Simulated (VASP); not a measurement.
# CsH (F-43m) in VASP: notebook

Runs on CsH. Level: PBEsol. Tasks: single point, relaxation of cell and atoms.

All numbers are computed with VASP 6.6.1; they aren't measurements. Logs are shortened: lines on timing, memory, paths and dates and some standing lists are left out, and cuts for length are marked.

**1. The cell of the first run**

It takes space group F-43m (No. 216, cubic). The conventional cell has a = 6.850 Å, b = 6.850 Å, c = 6.850 Å, α = 90.00°, β = 90.00°, γ = 90.00°. Within 3.9 Å of Cs (site symmetry -43m) lie 4 H at 2.97 Å. Within 3.9 Å of H (site symmetry -43m) lie 4 Cs at 2.97 Å.

**2. Single point, PBEsol**

File INCAR:

```
SYSTEM = CsH
ALGO     = Normal         ! electronic algorithm
EDIFF    = 1E-6           ! SCF threshold, eV
ENCUT    = 500            ! plane-wave cutoff, eV
GGA      = PS             ! functional
GGA_COMPAT= .False.      
ISIF     = 2              ! what is computed and relaxed
ISMEAR   = -1             ! smearing method
LASPH    = .True.         ! aspherical terms in the spheres
LCHARG   = .True.         ! write CHGCAR
LELF     = .True.         ! ELF
LREAL    = .False.        ! projectors in reciprocal space
LVHAR    = .True.       
LWAVE    = .False.        ! write WAVECAR
NBANDS   = 12             ! bands
NELM     = 120            ! most SCF steps
PREC     = Accurate       ! precision mode
SIGMA    = 0.02           ! smearing width, eV
```

File KPOINTS:

```
k-points
0
Gamma
  4 4 4
  0 0 0
```

File POSCAR:

```
CsH
1.0
    0.0000000000      3.4250243220      3.4250243220
    3.4250243220      0.0000000000      3.4250243220
    3.4250243220      3.4250243220      0.0000000000
Cs H
1 1
Direct
    0.0000000000      0.0000000000      0.0000000000
    0.2500000000      0.2500000000      0.2500000000
```

Potentials or basis: VASP PAW PBE potentials, release 64 (Cs_sv, H).

Launch:

```bash
$ cat potpaw_PBE.64/Cs_sv/POTCAR potpaw_PBE.64/H/POTCAR > POTCAR
$ mpirun -np 1 vasp_std > vasp.out
```

OUTCAR:

```text
SYSTEM = CsH
   EDIFF = 1E-6
   ENCUT = 500
   GGA = PS
   ISIF = 2
   ISMEAR = -1
   LASPH = .True.
   LREAL = .False.
   NELM = 120
   PREC = Accurate

 ion  position               nearest neighbor table
   1  0.000  0.000  0.000-
   2  0.250  0.250  0.250-

  LATTYP: Found a face centered cubic cell.
 ALAT       =     6.8500486440

  Lattice vectors:

 A1 = (   0.0000000000,   3.4250243220,   3.4250243220)
 A2 = (   3.4250243220,   0.0000000000,   3.4250243220)
 A3 = (   3.4250243220,   3.4250243220,   0.0000000000)

Analysis of symmetry for initial positions (statically):
=====================================================================
 Subroutine PRICEL returns:
 Original cell was already a primitive cell.

 Routine SETGRP: Setting up the symmetry group for a
 face centered cubic supercell.

 Subroutine GETGRP returns: Found 24 space group operations
 (whereof 24 operations were pure point group operations)
 out of a pool of 48 trial point group operations.

The static configuration has the point symmetry T_d .

Analysis of symmetry for dynamics (positions and initial velocities):
=====================================================================
 Subroutine PRICEL returns:
 Original cell was already a primitive cell.

 Routine SETGRP: Setting up the symmetry group for a
 face centered cubic supercell.

 Subroutine GETGRP returns: Found 24 space group operations
 (whereof 24 operations were pure point group operations)
 out of a pool of 48 trial point group operations.

The dynamic configuration has the point symmetry T_d .

 Subroutine INISYM returns: Found 24 space group operations
 (whereof 24 operations are pure point group operations),
 and found     1 'primitive' translations

----------------------------------------------------------------------------------------

                                     Primitive cell

  volume of cell :      80.3565

  direct lattice vectors                    reciprocal lattice vectors
     0.000000000  3.425024322  3.425024322    -0.145984365  0.145984365  0.145984365
     3.425024322  0.000000000  3.425024322     0.145984365 -0.145984365  0.145984365
     3.425024322  3.425024322  0.000000000     0.145984365  0.145984365 -0.145984365

  length of vectors
     4.843715848  4.843715848  4.843715848     0.252852337  0.252852337  0.252852337

  position of ions in fractional coordinates (direct lattice)
     0.000000000  0.000000000  0.000000000
     0.250000000  0.250000000  0.250000000

  ion indices of the primitive-cell ions
   primitive index   ion index
                 1           1
                 2           2

----------------------------------------------------------------------------------------

 KPOINTS: k-points

Automatic generation of k-mesh.
 Grid dimensions read from file:
 generate k-points for:    4    4    4

 Generating k-lattice:

  Cartesian coordinates                     Fractional coordinates (reciprocal lattice)
    -0.036496091  0.036496091  0.036496091     0.250000000  0.000000000  0.000000000
     0.036496091 -0.036496091  0.036496091     0.000000000  0.250000000  0.000000000
     0.036496091  0.036496091 -0.036496091     0.000000000  0.000000000  0.250000000

  Length of vectors
     0.063213084  0.063213084  0.063213084

  Shift w.r.t. Gamma in fractional coordinates (k-lattice)
     0.000000000  0.000000000  0.000000000

 Subroutine IBZKPT returns following result:
 ===========================================

 Found      8 irreducible k-points:

 Following reciprocal coordinates:
            Coordinates               Weight
  0.000000  0.000000  0.000000      1.000000
  0.250000  0.000000  0.000000      8.000000
  0.500000  0.000000  0.000000      4.000000
  0.250000  0.250000  0.000000      6.000000
  0.500000  0.250000  0.000000     24.000000
 -0.250000  0.250000  0.000000     12.000000
  0.500000  0.500000  0.000000      3.000000
 -0.250000  0.500000  0.250000      6.000000
   k-points           NKPTS =      8   k-points in BZ     NKDIM =      8   number of bands    NBANDS=     12
   number of dos      NEDOS =    301   number of ions     NIONS =      2
   total plane-waves  NPLWV =  46656
   dimension x,y,z NGX =    36 NGY =   36 NGZ =   36
   dimension x,y,z NGXF=    72 NGYF=   72 NGZF=   72
   ions per type =               1   1
   NGX,Y,Z   is equivalent  to a cutoff of  12.36, 12.36, 12.36 a.u.
   NGXF,Y,Z  is equivalent  to a cutoff of  24.71, 24.71, 24.71 a.u.
 SYSTEM =  CsH
   PREC   = accura    normal or accurate (medium, high low for compatibility)
   ISTART =      0    job   : 0-new  1-cont  2-samecut
   ICHARG =      2    charge: 1-file 2-atom 10-const
   ISPIN  =      1    spin polarized calculation?
   LNONCOLLINEAR =      F non collinear calculations
   LSORBIT =      F    spin-orbit coupling
   LASPH  =      T    aspherical Exc in radial PAW
   ENCUT  =  500.0 eV  36.75 Ry    6.06 a.u.   8.83  8.83  8.83*2*pi/ulx,y,z
   NELM   =    120;   NELMIN=  2; NELMDL= -5     # of ELM steps
   EDIFF  = 0.1E-05   stopping-criterion for ELM
   LREAL  =      F    real-space projection
   EDIFFG = 0.1E-04   stopping-criterion for IOM
   NSW    =      0    number of steps for IOM
   IBRION =     -1    ionic relax: 0-MD 1-quasi-New 2-CG
   NFREE  =      0    steps in history (QN), initial steepest desc. (CG)
   ISIF   =      2    stress and relaxation
   ISYM   =      2    0-nonsym 1-usesym 2-fastsym
   POTIM  = 0.5000    time-step for ionic-motion
   TEBEG  =    0.0;   TEEND  =   0.0 temperature during run
   PSTRESS=    0.0 pullay stress
   NELECT =      10.0000    total number of electrons
   NUPDOWN=      -1.0000    fix difference up-down
   EMIN   =  10.00;   EMAX   =-10.00  energy-range for DOS
   EFERMI =   0.00;   METHOD = LEGACY
   ISMEAR =    -1;   SIGMA  =   0.02  broadening in eV -4-tet -1-fermi 0-gaus
   EFERMI_NEDOS =   21; number of points for ismear=-14 and -15
   IALGO  =     38    algorithm
   IMIX   =      4    mixing-type and parameters
     AMIX     =   0.40;   BMIX     =  1.00
     AMIX_MAG =   1.60;   BMIX_MAG =  1.00
  volume/ion in A,a.u.               =      40.18       271.14
  Fermi-wavevector in a.u.,A,eV,Ry     =   0.817337  1.544543  9.089233  0.668040
  Thomas-Fermi vector in A             =   1.927767
   LORBIT       =      0    0 simple, 1 ext, 2 COOP (PROOUT), +10 PAW based schemes
   GGA     = PS    functional components
   LHFCALC =     F    Hartree Fock is set to
   AEXX    =    0.0000 exact exchange contribution
   IVDW    =     0    specifies the selected vdW correction
   LEPSILON=     F    determine dielectric tensor
   LRPA    =     F    only Hartree local field effects (RPA)
 non-spin polarized calculation
  energy-cutoff  :      500.00
  volume of cell :       80.36
 maximum number of plane-waves:      2085
   NGX = 17   NGY = 17   NGZ = 17

 number of electron      10.0000002 magnetization

 Free energy of the ion-electron system (eV)
  ---------------------------------------------------
  ext. energy  EPLUGINS =         0.00000000
  ---------------------------------------------------
  free energy    TOTEN  =        -4.43892933 eV

  energy without entropy =       -4.43892933  energy(sigma->0) =       -4.43892933

 E-fermi :  -0.3665     XC(G=0):  -6.3707

 val. band max:       -0.8532735672   @ k =  -0.2500   0.5000   0.2500
 cond. band min:       1.8616562345   @ k =   0.5000   0.5000   0.0000
 fundamental gap:      2.7149298016
 Fermi energy:        -0.3664598892

 k-point     1 :       0.0000    0.0000    0.0000
  band No.  band energies     occupation
      1     -21.9509      2.00000
      2      -8.5786      2.00000
      3      -8.5786      2.00000
      4      -8.5786      2.00000
      5      -2.0272      2.00000
      6       3.4464      0.00000
      7       4.1879      0.00000
      8       4.1879      0.00000
      9       4.1879      0.00000
     10       5.8704      0.00000
     11       5.8704      0.00000
     12       9.2720      0.00000

 k-point     2 :       0.2500    0.0000    0.0000
  band No.  band energies     occupation
      1     -21.9339      2.00000
      2      -8.8352      2.00000
      3      -8.6078      2.00000
      4      -8.6078      2.00000
      5      -1.5292      2.00000
      6       2.4924      0.00000
      7       4.3735      0.00000
      8       4.3735      0.00000
      9       5.7177      0.00000
     10       5.7177      0.00000
     11       5.7207      0.00000
     12       8.4468      0.00000

 k-point     3 :       0.5000    0.0000    0.0000
  band No.  band energies     occupation
      1     -21.9169      2.00000
      2      -9.0654      2.00000
      3      -8.6365      2.00000
      4      -8.6365      2.00000
      5      -1.1912      2.00000
      6       2.8218      0.00000
      7       4.1238      0.00000
      8       4.1238      0.00000
      9       5.5914      0.00000
     10       6.9888      0.00000
     11       6.9888      0.00000
     12       7.6922      0.00000

 k-point     4 :       0.2500    0.2500    0.0000
  band No.  band energies     occupation
      1     -21.9283      2.00000
      2      -8.8346      2.00000
      3      -8.6584      2.00000
      4      -8.6584      2.00000
      5      -1.3578      2.00000
      6       2.1618      0.00000
      7       4.0801      0.00000
      8       4.9213      0.00000
      9       4.9213      0.00000
     10       6.3696      0.00000
     11       6.7603      0.00000
     12       9.8011      0.00000

 k-point     5 :       0.5000    0.2500    0.0000
  band No.  band energies     occupation
      1     -21.9113      2.00000
      2      -8.9900      2.00000
      3      -8.7652      2.00000
      4      -8.6868      2.00000
      5      -0.9888      2.00000
      6       2.4561      0.00000
      7       3.3775      0.00000
      8       4.9446      0.00000
      9       6.0463      0.00000
     10       7.0785      0.00000
     11       7.4630      0.00000
     12       7.8849      0.00000

 k-point     6 :      -0.2500    0.2500    0.0000
  band No.  band energies     occupation
      1     -21.9170      2.00000
      2      -8.9359      2.00000
      3      -8.7770      2.00000
      4      -8.6370      2.00000
      5      -1.0960      2.00000
      6       2.6409      0.00000
      7       3.3990      0.00000
      8       4.7737      0.00000
      9       5.4441      0.00000
     10       6.8730      0.00000
     11       7.2698      0.00000
     12       8.0816      0.00000

 k-point     7 :       0.5000    0.5000    0.0000
  band No.  band energies     occupation
      1     -21.9058      2.00000
      2      -9.0517      2.00000
      3      -8.7360      2.00000
      4      -8.7360      2.00000
      5      -0.9131      2.00000
      6       1.8617      0.00000
      7       3.5344      0.00000
      8       6.8755      0.00000
      9       6.8755      0.00000
     10       7.0679      0.00000
     11       7.3817      0.00000
     12       7.3817      0.00000

 k-point     8 :      -0.2500    0.5000    0.2500
  band No.  band energies     occupation
      1     -21.9057      2.00000
      2      -8.9355      2.00000
      3      -8.8625      2.00000
      4      -8.7432      2.00000
      5      -0.8533      2.00000
      6       2.5722      0.00000
      7       3.4219      0.00000
      8       4.3307      0.00000
      9       7.1298      0.00000
     10       7.3020      0.00000
     11       7.3802      0.00000
     12       7.5373      0.00000

------------------------ aborting loop because EDIFF is reached ----------------------------------------

  FORCE on cell =-STRESS in cart. coord.  units (eV):
  Direction    XX          YY          ZZ          XY          YZ          ZX
  --------------------------------------------------------------------------------------
  -------------------------------------------------------------------------------------
  Total       -0.0001018     -0.0001018     -0.0001018     -0.0000000      0.0000000      0.0000000
  in kB       -0.0020296     -0.0020296     -0.0020296     -0.0000000      0.0000000      0.0000000
  external PRESSURE =      -0.0020296 kB  Pullay stress =       0.0000000 kB

 VOLUME and BASIS-vectors are now :
 -----------------------------------------------------------------------------
  energy-cutoff  :      500.00
  volume of cell :       80.36
      direct lattice vectors                 reciprocal lattice vectors
     0.000000000  3.425024322  3.425024322    -0.145984365  0.145984365  0.145984365
     3.425024322  0.000000000  3.425024322     0.145984365 -0.145984365  0.145984365
     3.425024322  3.425024322  0.000000000     0.145984365  0.145984365 -0.145984365

 POSITION                                       TOTAL-FORCE (eV/Angst)
 -----------------------------------------------------------------------------------
      0.00000      0.00000      0.00000         0.000000      0.000000      0.000000
      1.71251      1.71251      1.71251        -0.000000     -0.000000     -0.000000
 -----------------------------------------------------------------------------------
    total drift:                                0.000000      0.000000      0.000000

  FREE ENERGIE OF THE ION-ELECTRON SYSTEM (eV)
  ---------------------------------------------------
  free  energy   TOTEN  =        -4.4389293319 eV

  energy  without entropy=       -4.4389293319  energy(sigma->0) =       -4.43892933
```

Run time: 18 s. Hardware: 1 thread of AMD EPYC 7R43 (Zen 3), shared host; peak memory 0.16 GiB.

Results:

| Quantity | Value |
| --- | --- |
| Free energy | -4.4389 eV |
| Pressure | 0.0 GPa |
| Band gap on the k mesh | 2.71 eV (least direct gap 2.77 eV) |

Caveat: the PAW data sets were made with another functional, which shifts forces and pressure a little; spin-orbit coupling is left out, which moves the levels of the heavy elements. A k mesh can miss the band edges.

**3. Relaxation of cell and atoms, PBEsol**

This run uses another cell than the first one, of 39.48 Å³/atom.

File INCAR:

```
SYSTEM = CsH
  ALGO = Normal
  EDIFF = 1E-7
  EDIFFG = -0.03
  ENCUT = 500
  GGA = PS
  GGA_COMPAT = .FALSE.
  IBRION = 2
  ISIF = 3
  ISMEAR = -1
  LASPH = .TRUE.
  LCHARG = .FALSE.
  LREAL = .FALSE.
  LWAVE = .FALSE.
  NELM = 120
  NELMIN = 4
  NSW = 60
  PREC = Accurate
  SIGMA = 0.02
```

File KPOINTS:

```
k-points
0
G
  4 4 4
  0 0 0
```

File POSCAR:

```
CsH
1.0
    0.0000000000      3.4050000000      3.4050000000
    3.4050000000      0.0000000000      3.4050000000
    3.4050000000      3.4050000000      0.0000000000
Cs H
1 1
Direct
    0.0000000000      0.0000000000      0.0000000000
    0.2500000000      0.2500000000      0.2500000000
```

Potentials or basis: VASP PAW PBE potentials, release 64 (Cs_sv, H).

Launch:

```bash
$ cat potpaw_PBE.64/Cs_sv/POTCAR potpaw_PBE.64/H/POTCAR > POTCAR
$ mpirun -np 1 vasp_std > vasp.out
```

Wall time 20 s (1 thread of AMD EPYC 7R43 (Zen 3), shared host); peak memory 0.17 GiB.

Results (log left out):

```
Free energy                           : -4.4383 eV
Relaxed volume                        : 39.65 Å³/atom
Relaxed cell                          : a = 4.823 Å, b = 4.823 Å, c = 4.823 Å, α = 60.00°, β = 60.00°, γ = 60.00°
Space group after relaxing (to 0.1 Å) : F-43m (No. 216)
Energy gained by relaxing             : 0.1 meV/atom
Ionic steps                           : 2
Pressure after relaxing               : 0.1 GPa
Band gap on the k mesh                : 2.70 eV (least direct gap 2.77 eV)
```

The path:
| step | energy change (eV) | largest force (eV/Å) | pressure (GPa) | volume (Å³) |
| --- | --- | --- | --- | --- |
| 1 | 0.0000 | 0.0000 | 0.13 | 78.96 |
| 2 | -0.0002 | 0.0000 | 0.09 | 79.31 |

Final structure:
```
Cs H
1.0
     0.00000    3.41007    3.41007
     3.41007    0.00000    3.41007
     3.41007    3.41007    0.00000
Cs H
1 1
Direct
  0.00000 0.00000 0.00000
  0.25000 0.25000 0.25000
```

Levels at points of the mesh, in eV from the valence-band top:
| k point | band 3 | band 4 | band 5 | band 6 | band 7 | band 8 |
| --- | --- | --- | --- | --- | --- | --- |
| (0.00, 0.00, 0.00) | -7.71 | -7.71 | -1.19 | 4.32 | 5.05 | 5.05 |
| (0.50, 0.00, 0.00) | -7.77 | -7.77 | -0.35 | 3.70 | 4.98 | 4.98 |
| (0.50, 0.50, 0.00) | -7.87 | -7.87 | -0.06 | 2.70 | 4.40 | 7.78 |

Caveat: the PAW data sets were made with another functional, which shifts forces and pressure a little; spin-orbit coupling is left out, which moves the levels of the heavy elements.
